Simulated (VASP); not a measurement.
The system is BeH4.

```
Be H
1.0
     3.22938    0.00000    0.00000
     0.00000    3.22938    0.00000
     0.00000    0.00000    4.37840
Be H
1 4
Direct
  0.50000 0.50000 0.50000
  0.00000 0.50000 0.68796
  0.50000 0.00000 0.68796
  0.00000 0.50000 0.31204
  0.50000 0.00000 0.31204
```

The cell was generated, and may not be a known phase.

* Program: VASP 6.6.1
* Task: relaxation of cell and atoms
* Functional: PBE
* Potentials or basis: VASP PAW PBE potentials, release 64 (Be, H)
* Cutoff: 600 eV
* k mesh: 6 × 6 × 4
* Occupations: gaussian, width 0.1 eV
* Spin: no spin polarisation

At the start: pressure -15.1 GPa; volume 9.13 Å³/atom.

Question: How do energy, volume and symmetry change on relaxing?

Answer: Over 14 steps the energy falls by 234.9 meV/atom and the volume is 6.13 Å³/atom (-32.9 %); space group P4/mmm (No. 123, to 0.1 Å) before and after.

The path:
```tsv
step	energy change (eV)	largest force (eV/Å)	pressure (GPa)	volume (Å³)
1	0.0000	0.6741	-15.14	45.66
2	-0.6129	0.4713	-12.32	40.18
3	-1.0596	0.0812	-5.13	34.17
4	-0.1544	1.5835	36.72	23.91
5	-1.1090	0.0610	-1.73	32.41
6	-1.1140	0.1349	-0.03	31.70
7	-1.1134	0.1085	-0.64	31.95
8	-1.1200	0.0863	-0.70	31.87
9	-1.1555	0.1415	-1.19	31.63
10	-1.1637	0.0811	-1.32	31.10
11	-1.1705	0.0956	-1.24	31.23
12	-1.1711	0.0174	-1.25	31.43
13	-1.1727	0.0342	-1.25	31.34
14	-1.1744	0.0120	0.40	30.64
```

Final structure:
```
Be H
1.0
     2.67943    0.00000    0.00000
     0.00000    2.67943    0.00000
     0.00000    0.00000    4.26754
Be H
1 4
Direct
  0.50000 0.50000 0.50000
  0.00000 0.50000 0.68193
  0.50000 0.00000 0.68193
  0.00000 0.50000 0.31807
  0.50000 0.00000 0.31807
```

Caveat: the volume moved by over 15 % at a fixed basis, so the end points are rough.

The PBE cell relaxation behind this (5 atoms in its input) took 98 s of wall time on one MPI rank of AMD EPYC (Zen 3). The command was `mpirun -np 1 vasp_std > vasp.out`. The host was shared, so the time is rough.
